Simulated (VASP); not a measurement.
# YCu2S2 (P-3m1) in VASP: settings compared, part 3 of 3

VASP 6.6.1. The steps go on from the part before.

**5. Single point, PBEsol+U**

The input, INCAR:

```
PREC = Accurate
ENCUT = 600
EDIFF = 1E-6
ISMEAR = 0
SIGMA = 0.1
LREAL = False
LASPH = True
NELM = 200
ALGO = Normal
ISIF = 2
LWAVE = False
LCHARG = False
LMAXMIX = 4
LDAU = True
LDAUTYPE = 2
LDAUL = 2 -1 -1
LDAUU = 9.8 0 0
LDAUJ = 0 0 0
LDAUPRINT = 1
GGA = PS
NBANDS = 30
GGA_COMPAT = False
```

The input, KPOINTS:

```
regular mesh
0
Gamma
  3 3 2
```

The input, POSCAR:

```
YCu2S2
1.0
    3.9274043162      0.0000000000      0.0000000000
   -1.9637021581      3.4012319087      0.0000000000
    0.0000000000      0.0000000000      6.4141120000
Y Cu S
1 2 2
Direct
    0.0000000000      0.0000000000      0.0000000000
    0.6666666667      0.3333333333      0.6583610000
    0.3333333333      0.6666666667      0.3416390000
    0.6666666667      0.3333333333      0.2673940000
    0.3333333333      0.6666666667      0.7326060000
```

Command:

```sh
$ cat potpaw_PBE.64/Y_sv/POTCAR potpaw_PBE.64/Cu/POTCAR potpaw_PBE.64/S/POTCAR > POTCAR
$ mpirun -np 1 vasp_std > vasp.out
```

It took 54 s on 1 thread of Intel Xeon 8259CL, shared host; peak memory 0.25 GiB.

The run converged. Its results:

```
Free energy            : -24.7261 eV
Pressure               : 6.6 GPa
Largest force          : 0.497 eV/Å
Band gap on the k mesh : zero (an odd number of electrons rules out a gap without spin polarisation)
```

Forces on the atoms (eV/Å):
```
Y    0.000  0.000  0.000
Cu   0.000  0.000 -0.295
Cu   0.000  0.000  0.295
S    0.000  0.000  0.497
S    0.000  0.000 -0.497
```

Stress tensor (GPa, compression positive):
```
8.57 0.00 0.00
0.00 8.57 0.00
0.00 0.00 2.71
```

Levels at points of the mesh, in eV from the Fermi level:
```tsv
k point	band 19	band 20	band 21	band 22	band 23	band 24	band 25	band 26
(0.00, 0.00, 0.00)	-2.20	-2.04	-1.56	-1.56	-0.92	-0.18	1.37	1.72
(0.00, 0.00, 0.50)	-2.01	-2.01	-1.89	-1.89	-0.16	0.21	1.71	1.71
```

Eigenvalues of the final occupation matrices:
```tsv
site	spin	trace	eigenvalues
site 1 d	1	0.33	0.05 0.07 0.07 0.07 0.07
site 1 d	2	0.33	0.05 0.07 0.07 0.07 0.07
```

Caveat: the k points lie up to 0.62 Å⁻¹ apart, too coarse for converged energies and pressures of a metal; the PAW data sets were made with another functional, which shifts forces and pressure a little; U without spin polarisation on a metal has little footing.

**6. Single point, r2SCAN**

POSCAR is that of step 5.

The input, INCAR.step1:

```
SYSTEM = YCu2S2
  PREC = Accurate
  ENCUT = 660
  ISMEAR = 0
  SIGMA = 0.048
  LREAL = .False.
  LASPH = .True.
  NELM = 120
  NBANDS = 30
  GGA = PE
  ALGO = Normal
  EDIFF = 1E-5
  LWAVE = .True.
  LCHARG = .False.
  GGA_COMPAT = .False.
```

The input, INCAR.step2:

```
SYSTEM = YCu2S2
  PREC = Accurate
  ENCUT = 660
  EDIFF = 1E-6
  ISMEAR = 0
  SIGMA = 0.048
  LREAL = .False.
  LASPH = .True.
  NELM = 120
  ALGO = Normal
  ISIF = 2
  LWAVE = .False.
  LCHARG = .False.
  METAGGA = R2SCAN
  LMIXTAU = .True.
  NBANDS = 30
  ISTART = 1
  GGA_COMPAT = .False.
```

The input, KPOINTS:

```
regular mesh
0
Gamma
  3 3 2
  0 0 0
```

Potentials or basis: VASP PAW PBE potentials, release 64 (Y_sv, Cu, S).

Command:

```sh
$ cat potpaw_PBE.64/Y_sv/POTCAR potpaw_PBE.64/Cu/POTCAR potpaw_PBE.64/S/POTCAR > POTCAR
$ cp INCAR.step1 INCAR
$ mpirun -np 1 vasp_std > vasp.out
$ cp INCAR.step2 INCAR
$ mpirun -np 1 vasp_std > vasp.out
```

Run time: 4.8 min. Hardware: 1 thread of Intel Xeon 8259CL, shared host; peak memory 0.3 GiB.

It converged, with:

```yaml
Free_energy: -62.7777 eV
Pressure: -1.6 GPa
Largest_force: 0.180 eV/Å
Band_gap_on_the_k_mesh: zero (an odd number of electrons rules out a gap without spin polarisation)
```

Forces in eV/Å, atoms in the order of the input:
```
Y    0.000  0.000  0.000
Cu   0.000  0.000 -0.004
Cu   0.000  0.000  0.004
S    0.000  0.000 -0.180
S    0.000  0.000  0.180
```

Stress tensor (GPa, compression positive):
```
-1.50  0.00  0.00
 0.00 -1.50  0.00
 0.00  0.00 -1.78
```

Levels at points of the mesh, in eV from the Fermi level:
```csv
k point,band 18,band 19,band 20,band 21,band 22,band 23,band 24,band 25,band 26,band 27
"(0.00, 0.00, 0.00)",-2.16,-2.16,-1.80,-1.35,-1.35,0.09,0.61,0.71,1.06,1.06
"(0.00, 0.00, 0.50)",-2.12,-2.02,-2.02,-1.69,-1.69,0.01,1.10,1.10,1.10,2.15
```

Caveat: the k points lie up to 0.62 Å⁻¹ apart, too coarse for converged energies and pressures of a metal; the PAW data sets were made with another functional, which shifts forces and pressure a little.

**7. Single point, PBE, collinear spin**

The input, INCAR:

```
PREC     = Accurate       # precision mode
ENCUT    = 600            # plane-wave cutoff, eV
EDIFF    = 1E-6           # SCF threshold, eV
ISMEAR   = 0              # smearing method
SIGMA    = 0.1            # smearing width, eV
LREAL    = False          # projectors in reciprocal space
LASPH    = True           # aspherical terms in the spheres
NELM     = 200            # most SCF steps
ALGO     = Normal         # electronic algorithm
ISIF     = 2              # what is computed and relaxed
LWAVE    = False          # write WAVECAR
LCHARG   = False          # write CHGCAR
ISPIN    = 2              # spin polarisation
MAGMOM   = 0 1 1 0 0      # initial moments
LORBIT   = 11             # projections on sites
LMAXMIX  = 4              # l up to which the mixer works
GGA      = PE             # functional
NBANDS   = 34             # bands
GGA_COMPAT= False
```

The input, KPOINTS:

```
Automatic mesh
0
Gamma
  6 6 2
```

The input, POSCAR:

```
YCu2S2
1.0
    3.9274043162      0.0000000000      0.0000000000
   -1.9637021581      3.4012319087      0.0000000000
    0.0000000000      0.0000000000      6.4141120000
Y Cu S
1 2 2
Direct
    0.0000000000      0.0000000000      0.0000000000
    0.6666666700      0.3333333300      0.6583610000
    0.3333333300      0.6666666700      0.3416390000
    0.6666666700      0.3333333300      0.2673940000
    0.3333333300      0.6666666700      0.7326060000
```

Potentials or basis: VASP PAW PBE potentials, release 64 (Y_sv, Cu, S).

Command:

```sh
$ cat potpaw_PBE.64/Y_sv/POTCAR potpaw_PBE.64/Cu/POTCAR potpaw_PBE.64/S/POTCAR > POTCAR
$ mpirun -np 1 vasp_std > vasp.out
```

OUTCAR:

```text
PREC = Accurate
   ENCUT = 600
   EDIFF = 1E-6
   ISMEAR = 0
   LREAL = False
   LASPH = True
   NELM = 200
   ISIF = 2
   ISPIN = 2
   LORBIT = 11
   GGA = PE

 ion  position               nearest neighbor table
   1  0.000  0.000  0.000-   4 2.84   5 2.84   5 2.84   4 2.84   4 2.84   5 2.84   2 3.15   3 3.15
                             3 3.15   2 3.15   3 3.15   2 3.15
   2  0.667  0.333  0.658-   5 2.32   5 2.32   5 2.32   4 2.51   1 3.15   1 3.15   1 3.15
   3  0.333  0.667  0.342-   4 2.32   4 2.32   4 2.32   5 2.51   1 3.15   1 3.15   1 3.15
   4  0.667  0.333  0.267-   3 2.32   3 2.32   3 2.32   2 2.51   1 2.84   1 2.84   1 2.84
   5  0.333  0.667  0.733-   2 2.32   2 2.32   2 2.32   3 2.51   1 2.84   1 2.84   1 2.84

  LATTYP: Found a hexagonal cell.
 ALAT       =     3.9274043162
 C/A-ratio  =     1.6331682413

  Lattice vectors:

 A1 = (   3.9274043162,   0.0000000000,   0.0000000000)
 A2 = (  -1.9637021581,   3.4012319087,   0.0000000000)
 A3 = (   0.0000000000,   0.0000000000,   6.4141120000)

Analysis of symmetry for initial positions (statically):
[... 1238 lines left out ...]
  -------------------------------------------------------------------------------------
  Total        0.0679367      0.0679367      0.3621971     -0.0000000      0.0000000     -0.0000000
  in kB        1.2703879      1.2703879      6.7729390     -0.0000000      0.0000000     -0.0000000
  external PRESSURE =       3.1045716 kB  Pullay stress =       0.0000000 kB

 VOLUME and BASIS-vectors are now :
 -----------------------------------------------------------------------------
  energy-cutoff  :      600.00
  volume of cell :       85.68
      direct lattice vectors                 reciprocal lattice vectors
     3.927404316  0.000000000  0.000000000     0.254621098  0.147005560  0.000000000
    -1.963702158  3.401231909  0.000000000     0.000000000  0.294011119  0.000000000
     0.000000000  0.000000000  6.414112000     0.000000000  0.000000000  0.155906227

 POSITION                                       TOTAL-FORCE (eV/Angst)
 -----------------------------------------------------------------------------------
      0.00000      0.00000      0.00000        -0.000000      0.000000      0.000000
      1.96370      1.13374      4.22280        -0.000000     -0.000000      0.092367
     -0.00000      2.26749      2.19131         0.000000      0.000000     -0.092367
      1.96370      1.13374      1.71510        -0.000000     -0.000000     -0.024943
     -0.00000      2.26749      4.69902         0.000000      0.000000      0.024943
 -----------------------------------------------------------------------------------
    total drift:                               -0.000000      0.000000      0.000000

  FREE ENERGIE OF THE ION-ELECTRON SYSTEM (eV)
  ---------------------------------------------------
  free  energy   TOTEN  =       -26.2587883560 eV

  energy  without entropy=      -26.2514302122  energy(sigma->0) =      -26.25510928

 total charge

# of ion       s       p       d       f       tot
--------------------------------------------------
    1        2.144   6.272   1.079   0.053   9.547
    2        0.363   0.359   9.268   0.000   9.990
    3        0.363   0.359   9.268   0.000   9.990
    4        1.310   2.399   0.000   0.000   3.709
    5        1.310   2.399   0.000   0.000   3.709
--------------------------------------------------
tot          5.490  11.788  19.614   0.053  36.945

 magnetization (x)

# of ion       s       p       d       f       tot
--------------------------------------------------
    1        0.000  -0.000  -0.000  -0.000  -0.000
    2       -0.000  -0.000   0.000   0.000   0.000
    3       -0.000  -0.000   0.000   0.000   0.000
    4        0.000   0.000   0.000   0.000   0.000
    5        0.000   0.000   0.000   0.000   0.000
--------------------------------------------------
tot          0.000   0.000   0.000  -0.000   0.000
```

stdout:

```text
POSCAR found type information on POSCAR Y CuS
 POSCAR found :  3 types and       5 ions
 scaLAPACK will be used
 LDA part: xc-table for (Slater+PW92), standard interpolation
 POSCAR, INCAR and KPOINTS ok, starting setup
 FFT: planning ... GRIDC
 FFT: planning ... GRID_SOFT
 FFT: planning ... GRID
 WAVECAR not read
 entering main loop
```

It took 4.4 min on 1 thread of Intel Xeon 8259CL, shared host; peak memory 0.32 GiB.

What came out:

- Free energy: -26.2588 eV
- Pressure: 0.3 GPa
- Largest force: 0.092 eV/Å
- Net moment: 0.00 μB per cell
- Valence electrons inside the program's atomic spheres: Y 9.55; Cu 9.99; S 3.71

Forces on the atoms (eV/Å):
```
Y    0.000  0.000  0.000
Cu   0.000  0.000  0.092
Cu   0.000  0.000 -0.092
S    0.000  0.000 -0.025
S    0.000  0.000  0.025
```

Stress tensor (GPa, compression positive):
```
0.13 0.00 0.00
0.00 0.13 0.00
0.00 0.00 0.68
```

Caveat: the k points lie up to 0.49 Å⁻¹ apart.

**8. Summary**

```tsv
level	spin	U	k mesh	cutoff (eV)	smearing	gap on the mesh (eV)	pressure (GPa)	largest force (eV/Å)
PBE	off	-	4 × 1 × 1, shifted	600	fermi-dirac 0.272114 eV	none	0.9	0.14
PBE	off	-	3 × 3 × 1	600	fermi-dirac 0.024 eV	none	1.5	0.15
PBE+U	off	Y d U = 2.8 eV	3 × 3 × 1	600	methfessel-paxton 0.18 eV	none	4.4	0.24
PBEsol+U	off	Y d U = 9.8 eV	3 × 3 × 2	600	gaussian 0.1 eV	none	6.6	0.50
r2SCAN	off	-	3 × 3 × 2	660	gaussian 0.048 eV	none	-1.6	0.18
PBE	collinear	-	6 × 6 × 2	600	gaussian 0.1 eV	none	0.3	0.09
```

Alike in all rows: task single point; potentials or basis VASP PAW PBE potentials, release 64 (Y_sv, Cu, S); cell as given.

Caveats: all runs use coarse meshes; U without spin polarisation on a metal has little footing (at least some runs); the PAW data sets were made with another functional, which shifts forces and pressure a little (at least some runs); so wide a smearing shifts energies and pressures (at least some runs).

Absolute energies hang on the potentials; compare differences alone.
